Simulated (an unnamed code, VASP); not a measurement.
# One calculation of GaP, two programs

File POSCAR:

```
GaP
1.0
    0.0000000000      2.7252500000      2.8615125000
    2.7252500000      0.0000000000      2.8615125000
    2.7252500000      2.7252500000      0.0000000000
Ga P
1 1
Direct
    0.0000000000      0.0000000000      0.0000000000
    0.7500000000      0.7500000000      0.7500000000
```

File INCAR.step1:

```
PREC = Accurate ; ENCUT = 520
ISMEAR = 0 ; SIGMA = 0.05
LREAL = F ; LASPH = T
NELM = 60 ; NBANDS = 16
GGA = PE ; ALGO = Normal
EDIFF = 1E-4 ; LWAVE = T
LCHARG = F
```

INCAR.step2

```
PREC = Accurate ; ENCUT = 520
EDIFF = 1E-7 ; ISMEAR = 0
SIGMA = 0.05 ; LREAL = F
LASPH = T ; NELM = 60
ALGO = Normal ; ISIF = 2
LWAVE = F ; LCHARG = T
METAGGA = R2SCAN ; LMIXTAU = T
LELF = T ; LVHAR = T
NBANDS = 16 ; ISTART = 1
```

Contents of KPOINTS:

```
Automatic mesh
0
Gamma
  8 8 8
```

Input for the unnamed code:

```yaml
crystal:
  lattice:
    - [0.0, 2.72525, 2.8615125]
    - [2.72525, 0.0, 2.8615125]
    - [2.72525, 2.72525, 0.0]
  atoms:
    - { symbol: Ga, position: [0.0, 0.0, 0.0] }
    - { symbol: P, position: [0.75, 0.75, 0.75] }
basis:
  ecutwfc: 500
kpoints:
  mp_grid: { grid: [8, 8, 8] }
hamiltonian:
  xc: r2scan
scf:
  occupations: { method: gaussian, width: 0.05 }
output:
  forces: true
  stress: true
  eigenvalues: true
```

Change from the starting cell: strain +0.000 along x and y, +0.050 along z, atoms carried along.

Alike in both runs: task single point; functional r2SCAN; k mesh 8 × 8 × 8; occupations gaussian, width 0.05 eV; no spin polarisation.

```csv
,VASP,unnamed code
version,VASP 6.6.1,unnamed code
potentials or method,"VASP PAW PBE potentials, release 64 (Ga_d, P)","scalar-relativistic, plane waves, PAW"
plane-wave cutoff (eV),520,500
valence electrons in the cell,18,18
```

|  | VASP | unnamed code | unnamed code less VASP |
| --- | --- | --- | --- |
| gap on the k mesh at the Fermi level (eV) | 1.72 | 1.72 | -0.008 |
| least direct gap on the mesh (eV) | 1.80 | 1.82 | +0.020 |
| pressure (GPa) | -3.9 | -3.8 | +0.05 |
| traceless stress, the component that is largest in VASP (GPa) | -2.83 | -2.83 | -0.006 |

VASP's potentials were made for PBE, not for r2SCAN.

How long it took:

- unnamed code: 4.2 s of wall time on 2 threads of an Arm Neoverse V1, started by `dft run input.yaml --threads 2 --pin off --max-ram 5120MiB --backend cpu --events-out ev --progress --plain --runs-dir out`.

Each run was timed once on a host shared with other jobs, which can slow it. A time includes anything else that the run computed. The unnamed code was a development build.
